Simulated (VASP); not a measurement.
# SiRh3 (I4/mmm) in VASP: single point with PBE

Aim: the single point of SiRh3 with PBE.

Everything below comes from runs of VASP 6.6.1. Logs are shortened: lines on timing, memory, paths and dates and some standing lists are left out, and cuts for length are marked.

### Step 1. The cell of the first run

It takes space group I4/mmm (No. 139, tetragonal). Conventional cell: a = 3.867 Å, b = 3.867 Å, c = 7.339 Å, α = 90.00°, β = 90.00°, γ = 90.00°. Within 3.5 Å of Si (site symmetry 4/mmm) lie 12 Rh at 2.67 to 2.73 Å. Within 3.5 Å of Rh (site symmetry -4m2) lie 4 Si at 2.67 Å and 8 Rh at 2.67 to 2.73 Å. Within 3.5 Å of Rh (site symmetry 4/mmm) lie 8 Rh at 2.67 Å and 4 Si at 2.73 Å.

### Step 2. Single point, PBE

Input file INCAR:

```
PREC     = Accurate       # precision mode
ENCUT    = 500            # plane-wave cutoff, eV
EDIFF    = 1E-6           # SCF threshold, eV
ISMEAR   = -1             # smearing method
SIGMA    = 0.1            # smearing width, eV
LREAL    = False          # projectors in reciprocal space
LASPH    = True           # aspherical terms in the spheres
NELM     = 120            # most SCF steps
ALGO     = Normal         # electronic algorithm
ISIF     = 2              # what is computed and relaxed
LWAVE    = False          # write WAVECAR
LCHARG   = False          # write CHGCAR
GGA      = PE             # functional
NBANDS   = 32             # bands
GGA_COMPAT= False
```

Input file KPOINTS:

```
Automatic mesh
0
Gamma
  8 8 8
```

Input file POSCAR:

```
SiRh3
1.0
   -1.9335700000      1.9335700000      3.6693400000
    1.9335700000     -1.9335700000      3.6693400000
    1.9335700000      1.9335700000     -3.6693400000
Si Rh
1 3
Direct
    0.0000000000      0.0000000000      0.0000000000
    0.7500000000      0.2500000000      0.5000000000
    0.2500000000      0.7500000000      0.5000000000
    0.5000000000      0.5000000000      0.0000000000
```

Potentials or basis: VASP PAW PBE potentials, release 64 (Si, Rh_pv).

Launch:

```bash
> cat potpaw_PBE.64/Si/POTCAR potpaw_PBE.64/Rh_pv/POTCAR > POTCAR
> mpirun -np 1 vasp_std > vasp.out
```

OUTCAR:

```text
PREC = Accurate
   ENCUT = 500
   EDIFF = 1E-6
   ISMEAR = -1
   LREAL = False
   LASPH = True
   NELM = 120
   ISIF = 2
   GGA = PE

 ion  position               nearest neighbor table
   1  0.000  0.000  0.000-   2 2.67   3 2.67   2 2.67   3 2.67   2 2.67   3 2.67   2 2.67   3 2.67
                             4 2.73   4 2.73   4 2.73   4 2.73
   2  0.750  0.250  0.500-   4 2.67   1 2.67   1 2.67   4 2.67   1 2.67   4 2.67   4 2.67   1 2.67
                             3 2.73   3 2.73   3 2.73   3 2.73
   3  0.250  0.750  0.500-   1 2.67   4 2.67   1 2.67   4 2.67   1 2.67   4 2.67   1 2.67   4 2.67
                             2 2.73   2 2.73   2 2.73   2 2.73
   4  0.500  0.500  0.000-   3 2.67   2 2.67   2 2.67   3 2.67   2 2.67   3 2.67   3 2.67   2 2.67
                             1 2.73   1 2.73   1 2.73   1 2.73

  LATTYP: Found a body centered tetragonal cell.
 ALAT       =     3.8671400000
 C/A-ratio  =     1.8977021778

  Lattice vectors:

 A1 = (  -1.9335700000,   1.9335700000,   3.6693400000)
 A2 = (   1.9335700000,  -1.9335700000,   3.6693400000)
 A3 = (   1.9335700000,   1.9335700000,  -3.6693400000)

Analysis of symmetry for initial positions (statically):
=====================================================================
 Subroutine PRICEL returns:
 Original cell was already a primitive cell.

 Routine SETGRP: Setting up the symmetry group for a
 body centered tetragonal supercell.

 Subroutine GETGRP returns: Found 16 space group operations
 (whereof 16 operations were pure point group operations)
 out of a pool of 16 trial point group operations.

The static configuration has the point symmetry D_4h.

Analysis of symmetry for dynamics (positions and initial velocities):
=====================================================================
 Subroutine PRICEL returns:
 Original cell was already a primitive cell.

 Routine SETGRP: Setting up the symmetry group for a
 body centered tetragonal supercell.

 Subroutine GETGRP returns: Found 16 space group operations
 (whereof 16 operations were pure point group operations)
 out of a pool of 16 trial point group operations.

The dynamic configuration has the point symmetry D_4h.

 Subroutine INISYM returns: Found 16 space group operations
 (whereof 16 operations are pure point group operations),
 and found     1 'primitive' translations

----------------------------------------------------------------------------------------

                                     Primitive cell

  volume of cell :      54.8741

  direct lattice vectors                    reciprocal lattice vectors
    -1.933570000  1.933570000  3.669340000     0.000000000  0.258589035  0.136264287
     1.933570000 -1.933570000  3.669340000     0.258589035  0.000000000  0.136264287
     1.933570000  1.933570000 -3.669340000     0.258589035  0.258589035  0.000000000

  length of vectors
     4.576182025  4.576182025  4.576182025     0.292294791  0.292294791  0.365700120

  position of ions in fractional coordinates (direct lattice)
     0.000000000  0.000000000  0.000000000
     0.750000000  0.250000000  0.500000000
     0.250000000  0.750000000  0.500000000
     0.500000000  0.500000000  0.000000000

  ion indices of the primitive-cell ions
   primitive index   ion index
                 1           1
                 2           2
                 3           3
                 4           4

----------------------------------------------------------------------------------------

 KPOINTS: Automatic mesh

Automatic generation of k-mesh.
 Grid dimensions read from file:
 generate k-points for:    8    8    8

 Generating k-lattice:

  Cartesian coordinates                     Fractional coordinates (reciprocal lattice)
     0.000000000  0.032323629  0.017033036     0.125000000  0.000000000 -0.000000000
     0.032323629  0.000000000  0.017033036     0.000000000  0.125000000 -0.000000000
     0.032323629  0.032323629  0.000000000     0.000000000  0.000000000  0.125000000

  Length of vectors
     0.036536849  0.036536849  0.045712515

  Shift w.r.t. Gamma in fractional coordinates (k-lattice)
     0.000000000  0.000000000  0.000000000

 Subroutine IBZKPT returns following result:
 ===========================================

 Found     59 irreducible k-points:

 Following reciprocal coordinates:
            Coordinates               Weight
  0.000000  0.000000  0.000000      1.000000
  0.125000  0.000000  0.000000      8.000000
  0.250000  0.000000  0.000000      8.000000
  0.375000  0.000000  0.000000      8.000000
  0.500000  0.000000  0.000000      4.000000
  0.125000  0.125000  0.000000      8.000000
[... 16 lines left out ...]
  0.250000  0.125000  0.125000     16.000000
  0.375000  0.125000  0.125000      8.000000
 [... further k-points ...]
   k-points           NKPTS =     59   k-points in BZ     NKDIM =     59   number of bands    NBANDS=     32
   number of dos      NEDOS =    301   number of ions     NIONS =      4
   total plane-waves  NPLWV =  46656
   dimension x,y,z NGX =    36 NGY =   36 NGZ =   36
   dimension x,y,z NGXF=    72 NGYF=   72 NGZF=   72
   ions per type =               1   3
   NGX,Y,Z   is equivalent  to a cutoff of  13.08, 13.08, 13.08 a.u.
   NGXF,Y,Z  is equivalent  to a cutoff of  26.16, 26.16, 26.16 a.u.
 SYSTEM =  unknown system
   PREC   = accura    normal or accurate (medium, high low for compatibility)
   ISTART =      0    job   : 0-new  1-cont  2-samecut
   ICHARG =      2    charge: 1-file 2-atom 10-const
   ISPIN  =      1    spin polarized calculation?
   LNONCOLLINEAR =      F non collinear calculations
   LSORBIT =      F    spin-orbit coupling
   LASPH  =      T    aspherical Exc in radial PAW
   ENCUT  =  500.0 eV  36.75 Ry    6.06 a.u.   8.34  8.34  8.34*2*pi/ulx,y,z
   NELM   =    120;   NELMIN=  2; NELMDL= -5     # of ELM steps
   EDIFF  = 0.1E-05   stopping-criterion for ELM
   LREAL  =      F    real-space projection
   EDIFFG = 0.1E-04   stopping-criterion for IOM
   NSW    =      0    number of steps for IOM
   IBRION =     -1    ionic relax: 0-MD 1-quasi-New 2-CG
   NFREE  =      0    steps in history (QN), initial steepest desc. (CG)
   ISIF   =      2    stress and relaxation
   ISYM   =      2    0-nonsym 1-usesym 2-fastsym
   POTIM  = 0.5000    time-step for ionic-motion
   TEBEG  =    0.0;   TEEND  =   0.0 temperature during run
   PSTRESS=    0.0 pullay stress
   NELECT =      49.0000    total number of electrons
   NUPDOWN=      -1.0000    fix difference up-down
   EMIN   =  10.00;   EMAX   =-10.00  energy-range for DOS
   EFERMI =   0.00;   METHOD = LEGACY
   ISMEAR =    -1;   SIGMA  =   0.10  broadening in eV -4-tet -1-fermi 0-gaus
   EFERMI_NEDOS =   21; number of points for ismear=-14 and -15
   IALGO  =     38    algorithm
   IMIX   =      4    mixing-type and parameters
     AMIX     =   0.40;   BMIX     =  1.00
     AMIX_MAG =   1.60;   BMIX_MAG =  1.00
  volume/ion in A,a.u.               =      13.72        92.58
  Fermi-wavevector in a.u.,A,eV,Ry     =   1.576465  2.979086 33.813760  2.485241
  Thomas-Fermi vector in A             =   2.677294
   LORBIT       =      0    0 simple, 1 ext, 2 COOP (PROOUT), +10 PAW based schemes
   GGA     = PE    functional components
   LHFCALC =     F    Hartree Fock is set to
   AEXX    =    0.0000 exact exchange contribution
   IVDW    =     0    specifies the selected vdW correction
   LEPSILON=     F    determine dielectric tensor
   LRPA    =     F    only Hartree local field effects (RPA)
 non-spin polarized calculation
  energy-cutoff  :      500.00
  volume of cell :       54.87
 maximum number of plane-waves:      1408
 NGX is ok and might be reduce to    36

 number of electron      49.0000008 magnetization

 Free energy of the ion-electron system (eV)
  ---------------------------------------------------
  ext. energy  EPLUGINS =         0.00000000
  ---------------------------------------------------
  free energy    TOTEN  =       -28.69981246 eV

  energy without entropy =      -28.56019016  energy(sigma->0) =      -28.63000131

 E-fermi :  11.6714     XC(G=0): -13.3649

 val. band max:       11.6539689095   @ k =   0.5000   0.5000   0.1250
 cond. band min:      11.6743353940   @ k =   0.3750   0.3750   0.1250
 fundamental gap:      0.0203664844
 Fermi energy:        11.6714321949

 k-point     1 :       0.0000    0.0000    0.0000
  band No.  band energies     occupation
      1     -35.1624      2.00000
      2     -35.0355      2.00000
      3     -35.0355      2.00000
      4     -34.9452      2.00000
      5     -34.9452      2.00000
      6     -34.8633      2.00000
[... 24 lines left out ...]
     31      18.5248      0.00000
     32      19.0658      0.00000

 k-point     2 :       0.1250    0.0000    0.0000
  band No.  band energies     occupation
      1     -35.1610      2.00000
      2     -35.0349      2.00000
      3     -35.0308      2.00000
      4     -34.9560      2.00000
      5     -34.9382      2.00000
      6     -34.8394      2.00000
[... 24 lines left out ...]
     31      18.8485      0.00000
     32      18.9720      0.00000

 k-point     3 :       0.2500    0.0000    0.0000
  band No.  band energies     occupation
      1     -35.1493      2.00000
      2     -35.0418      2.00000
      3     -35.0328      2.00000
      4     -34.9395      2.00000
      5     -34.9202      2.00000
      6     -34.8122      2.00000
[... 24 lines left out ...]
     31      19.2609      0.00000
     32      19.3442      0.00000

 k-point     4 :       0.3750    0.0000    0.0000
  band No.  band energies     occupation
      1     -35.1306      2.00000
      2     -35.0461      2.00000
      3     -35.0302      2.00000
      4     -34.9073      2.00000
      5     -34.8989      2.00000
      6     -34.8514      2.00000
[... 654 lines left out ...]
     31      18.0294      0.00000
     32      20.1948      0.00000

 k-point    23 :       0.2500    0.1250    0.1250
  band No.  band energies     occupation
      1     -35.1852      2.00000
      2     -35.0658      2.00000
      3     -35.0591      2.00000
      4     -34.9483      2.00000
      5     -34.8258      2.00000
      6     -34.8183      2.00000
[... 24 lines left out ...]
     31      18.7795      0.00000
     32      20.4807      0.00000

 k-point    24 :       0.3750    0.1250    0.1250
  band No.  band energies     occupation
      1     -35.1808      2.00000
      2     -35.0734      2.00000
      3     -35.0607      2.00000
      4     -34.9734      2.00000
      5     -34.8090      2.00000
      6     -34.7985      2.00000
[... 24 lines left out ...]
     31      20.0309      0.00000
     32      20.3565      0.00000

 [... further k-points ...]
[... 5 lines left out ...]
  --------------------------------------------------------------------------------------
  -------------------------------------------------------------------------------------
  Total       -0.6792188     -0.6792188     -0.5585475      0.0000000      0.0000000      0.0000000
  in kB      -19.8313622    -19.8313622    -16.3080848      0.0000000      0.0000000      0.0000000
  external PRESSURE =     -18.6569364 kB  Pullay stress =       0.0000000 kB

 VOLUME and BASIS-vectors are now :
 -----------------------------------------------------------------------------
  energy-cutoff  :      500.00
  volume of cell :       54.87
      direct lattice vectors                 reciprocal lattice vectors
    -1.933570000  1.933570000  3.669340000     0.000000000  0.258589035  0.136264287
     1.933570000 -1.933570000  3.669340000     0.258589035  0.000000000  0.136264287
     1.933570000  1.933570000 -3.669340000     0.258589035  0.258589035  0.000000000

 POSITION                                       TOTAL-FORCE (eV/Angst)
 -----------------------------------------------------------------------------------
      0.00000      0.00000      0.00000         0.000000     -0.000000     -0.000000
     -0.00000      1.93357      1.83467         0.000000      0.000000      0.000000
      1.93357     -0.00000      1.83467        -0.000000      0.000000     -0.000000
      0.00000      0.00000      3.66934         0.000000     -0.000000     -0.000000
 -----------------------------------------------------------------------------------
    total drift:                               -0.000000      0.000000     -0.000000

  FREE ENERGIE OF THE ION-ELECTRON SYSTEM (eV)
  ---------------------------------------------------
  free  energy   TOTEN  =       -28.6998124611 eV

  energy  without entropy=      -28.5601901619  energy(sigma->0) =      -28.63000131
```

It took 98 s on 1 thread of Intel Xeon 8481C, shared host; peak memory 0.25 GiB.

Results:

```yaml
Free_energy: -28.6998 eV
Pressure: -1.9 GPa
Band_gap_on_the_k_mesh: zero (an odd number of electrons rules out a gap without spin polarisation)
```

Stress tensor (GPa, compression positive):
```
-1.98  0.00  0.00
 0.00 -1.98  0.00
 0.00  0.00 -1.63
```

Levels at points of the mesh, in eV from the Fermi level:
| k point | band 20 | band 21 | band 22 | band 23 | band 24 | band 25 | band 26 | band 27 | band 28 | band 29 |
| --- | --- | --- | --- | --- | --- | --- | --- | --- | --- | --- |
| (0.00, 0.00, 0.00) | -1.08 | -0.91 | -0.78 | -0.78 | -0.35 | 0.54 | 0.82 | 2.76 | 3.70 | 3.70 |
| (0.50, 0.00, 0.00) | -2.65 | -1.78 | -1.55 | -1.35 | -1.30 | 0.12 | 0.44 | 2.00 | 3.45 | 4.95 |
| (0.50, 0.50, 0.00) | -2.23 | -1.73 | -1.15 | -1.14 | -1.09 | -0.77 | -0.08 | 0.19 | 1.73 | 3.33 |
| (0.50, 0.50, 0.50) | -2.21 | -1.14 | -0.38 | -0.31 | -0.31 | 0.15 | 0.15 | 0.36 | 0.81 | 5.64 |

The gap in the log of VASP goes by the Fermi energy; the results here count the filled bands.